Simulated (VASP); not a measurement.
# Mg2NCl (P-1) in VASP: a series of runs, part 2 of 2

VASP 6.6.1. The steps go on from the part before.

## Step 4: Single point, PBE (strain -0.0750 x Voigt [0, 0, 0, 0, 0, 1])

Input file INCAR:

```
SYSTEM = Mg2NCl
PREC = Accurate ; ENCUT = 520
EDIFF = 1E-6 ; ISMEAR = 0
SIGMA = 0.05 ; LREAL = .False.
LASPH = .True. ; NELM = 100
ALGO = Normal ; ISIF = 2
LWAVE = .False. ; LCHARG = .False.
GGA = PE ; NBANDS = 16
```

Input file KPOINTS:

```
regular mesh
0
Gamma
  9 9 9
  0 0 0
```

Input file POSCAR:

```
Mg2NCl
1.0
    1.6247121292      0.8965113197      6.0029770000
   -1.6966211030      1.0210613159      6.0029770000
    0.0719089738     -1.9175726357      6.0029770000
Mg N Cl
2 1 1
Direct
    0.2228150000      0.2228150000      0.2228150000
    0.7771850000      0.7771850000      0.7771850000
    0.5000000000      0.5000000000      0.5000000000
    0.0000000000      0.0000000000      0.0000000000
```

Potentials or basis: VASP PAW PBE potentials, release 64 (Mg, N, Cl).

Run with:

```sh
$ cat potpaw_PBE.64/Mg/POTCAR potpaw_PBE.64/N/POTCAR potpaw_PBE.64/Cl/POTCAR > POTCAR
$ mpirun -np 1 vasp_std > vasp.out
```

OUTCAR:

```text
SYSTEM = Mg2NCl
   PREC = Accurate
   ENCUT = 520
   EDIFF = 1E-6
   ISMEAR = 0
   LREAL = .False.
   LASPH = .True.
   NELM = 100
   ISIF = 2
   GGA = PE

 ion  position               nearest neighbor table
   1  0.223  0.223  0.223-   3 2.11   3 2.17   3 2.22   4 2.72   2 2.74   4 2.76   2 2.79   4 2.81
                             2 2.83
   2  0.777  0.777  0.777-   3 2.11   3 2.17   3 2.22   4 2.72   1 2.74   4 2.76   1 2.79   4 2.81
                             1 2.83
   3  0.500  0.500  0.500-   1 2.11   2 2.11   2 2.17   1 2.17   2 2.22   1 2.22
   4  0.000  0.000  0.000-   2 2.72   1 2.72   1 2.76   2 2.76   1 2.81   2 2.81

  LATTYP: Found a triclinic cell.
 ALAT       =     3.3236677242
 B/A-ratio  =     1.0319208763
 C/A-ratio  =     1.8904549135
 COS(alpha) =     0.0110827521
 COS(beta)  =     0.2530500807
 COS(gamma) =     0.5473876030

  Lattice vectors:

 A1 = (  -3.3213332322,   0.1245499962,   0.0000000000)
 A2 = (  -1.7685300768,   2.9386339516,   0.0000000000)
 A3 = (  -1.6247121292,  -0.8965113197,  -6.0029770000)

Analysis of symmetry for initial positions (statically):
=====================================================================
 Subroutine PRICEL returns:
 Original cell was already a primitive cell.

 Routine SETGRP: Setting up the symmetry group for a
 triclinic supercell.

 Subroutine GETGRP returns: Found  2 space group operations
 (whereof  2 operations were pure point group operations)
 out of a pool of  2 trial point group operations.

The static configuration has the point symmetry S_2 .

Analysis of symmetry for dynamics (positions and initial velocities):
=====================================================================
 Subroutine PRICEL returns:
 Original cell was already a primitive cell.

 Routine SETGRP: Setting up the symmetry group for a
 triclinic supercell.

[... 122 lines left out ...]
   EFERMI =   0.00;   METHOD = LEGACY
   ISMEAR =     0;   SIGMA  =   0.05  broadening in eV -4-tet -1-fermi 0-gaus
   EFERMI_NEDOS =   21; number of points for ismear=-14 and -15
   IALGO  =     38    algorithm
   IMIX   =      4    mixing-type and parameters
     AMIX     =   0.40;   BMIX     =  1.00
     AMIX_MAG =   1.60;   BMIX_MAG =  1.00
  volume/ion in A,a.u.               =      14.32        96.62
  Fermi-wavevector in a.u.,A,eV,Ry     =   1.070232  2.022445 15.584057  1.145396
  Thomas-Fermi vector in A             =   2.205935
   LORBIT       =      0    0 simple, 1 ext, 2 COOP (PROOUT), +10 PAW based schemes
   GGA     = PE    functional components
   LHFCALC =     F    Hartree Fock is set to
   AEXX    =    0.0000 exact exchange contribution
   IVDW    =     0    specifies the selected vdW correction
   LEPSILON=     F    determine dielectric tensor
   LRPA    =     F    only Hartree local field effects (RPA)
 non-spin polarized calculation
 Gauss-broadening in eV      SIGMA  =   0.05
  energy-cutoff  :      520.00
  volume of cell :       57.27
 maximum number of plane-waves:      1562
   NGX = 23   NGY = 23   NGZ = 23

 number of electron      16.0000000 magnetization

 Free energy of the ion-electron system (eV)
  ---------------------------------------------------
  ext. energy  EPLUGINS =         0.00000000
  ---------------------------------------------------
  free energy    TOTEN  =       -17.72360339 eV

  energy without entropy =      -17.72360339  energy(sigma->0) =      -17.72360339

 E-fermi :   4.4697     XC(G=0):  -9.9269

 val. band max:        4.2550452231   @ k =   0.0000   0.0000   0.0000
 cond. band min:       6.2189125315   @ k =   0.0000   0.0000   0.0000
 fundamental gap:      1.9638673084
 Fermi energy:         4.4697320851

 k-point     1 :       0.0000    0.0000    0.0000
  band No.  band energies     occupation
      1     -12.4796      2.00000
      2      -8.6888      2.00000
      3      -2.2335      2.00000
      4       1.4911      2.00000
      5       1.8658      2.00000
      6       3.0208      2.00000
[... 433 lines left out ...]
      3      -1.3717      2.00000
      4      -1.0683      2.00000
      5       0.7719      2.00000
      6       1.3753      2.00000
[... 8 lines left out ...]
     15      14.5100      0.00000
     16      15.8267      0.00000

 [... further k-points ...]
[... 5 lines left out ...]
  --------------------------------------------------------------------------------------
  -------------------------------------------------------------------------------------
  Total       -0.0713602      0.1741100     -0.0491583      2.1655093      0.0869535     -0.3863204
  in kB       -1.9964358      4.8710571     -1.3752962     60.5842295      2.4326885    -10.8080465
  external PRESSURE =       0.4997750 kB  Pullay stress =       0.0000000 kB

 VOLUME and BASIS-vectors are now :
 -----------------------------------------------------------------------------
  energy-cutoff  :      520.00
  volume of cell :       57.27
      direct lattice vectors                 reciprocal lattice vectors
     1.624712129  0.896511320  6.002977000     0.308035744  0.185382218  0.055528004
    -1.696621103  1.021061316  6.002977000    -0.294980069  0.162769125  0.055528004
     0.071908974 -1.917572636  6.002977000    -0.013055675 -0.348151342  0.055528004

 POSITION                                       TOTAL-FORCE (eV/Angst)
 -----------------------------------------------------------------------------------
     -0.00000     -0.00000      4.01266        -0.055272      0.034808     -0.022790
     -0.00000     -0.00000     13.99627         0.055272     -0.034808      0.022790
     -0.00000     -0.00000      9.00447         0.000000     -0.000000     -0.000000
      0.00000      0.00000      0.00000        -0.000000     -0.000000      0.000000
 -----------------------------------------------------------------------------------
    total drift:                                0.000000     -0.000000     -0.000000

  FREE ENERGIE OF THE ION-ELECTRON SYSTEM (eV)
  ---------------------------------------------------
  free  energy   TOTEN  =       -17.7236033905 eV

  energy  without entropy=      -17.7236033905  energy(sigma->0) =      -17.72360339
```

stdout:

```text
POSCAR found type information on POSCAR MgN Cl
 POSCAR found :  3 types and       4 ions
 scaLAPACK will be used
 LDA part: xc-table for (Slater+PW92), standard interpolation
 POSCAR, INCAR and KPOINTS ok, starting setup
 FFT: planning ... GRIDC
 FFT: planning ... GRID_SOFT
 FFT: planning ... GRID
 WAVECAR not read
 entering main loop
```

Wall time 5.7 min (1 thread of Intel Xeon 6975P-C (Granite Rapids), shared host); peak memory 0.58 GiB.

What came out:

```yaml
Free_energy: -17.7236 eV
Pressure: 0.0 GPa
Largest_force: 0.069 eV/Å
Band_gap_on_the_k_mesh: 1.96 eV
```

Forces on the atoms (eV/Å):
```
Mg  -0.055  0.035 -0.023
Mg   0.055 -0.035  0.023
N    0.000  0.000  0.000
Cl   0.000  0.000  0.000
```

Stress tensor (GPa, compression positive):
```
-0.20  6.06 -1.08
 6.06  0.49  0.24
-1.08  0.24 -0.14
```

Levels at points of the mesh, in eV from the valence-band top:
| k point | band 6 | band 7 | band 8 | band 9 | band 10 | band 11 |
| --- | --- | --- | --- | --- | --- | --- |
| (0.00, 0.00, 0.00) | -1.23 | -0.38 | 0.00 | 1.96 | 5.07 | 8.11 |

Caveat: the cell differs from its parent crystal (strain -0.0750 x Voigt [0, 0, 0, 0, 0, 1]). A k mesh can miss the band edges.

## Step 5: The runs side by side

```tsv
cell	gap on the mesh (eV)	pressure (GPa)	largest force (eV/Å)
a = 6.265, b = 6.341, c = 6.303 Å, angles 32.5, 28.6, 30.6°, 4 atoms	1.62	1.5	0.18
a = 6.331, b = 6.274, c = 6.303 Å, angles 29.1, 32.0, 30.6°, 4 atoms	1.80	0.6	0.11
a = 6.283, b = 6.321, c = 6.302 Å, angles 31.5, 29.6, 30.6°, 4 atoms	1.96	0.0	0.07
```

Alike in all rows: task single point; level PBE; potentials or basis VASP PAW PBE potentials, release 64 (Mg, N, Cl); no spin polarisation; k mesh 9 × 9 × 9; cutoff (eV) 520; smearing gaussian 0.05 eV.

Absolute energies hang on the potentials; compare differences alone.
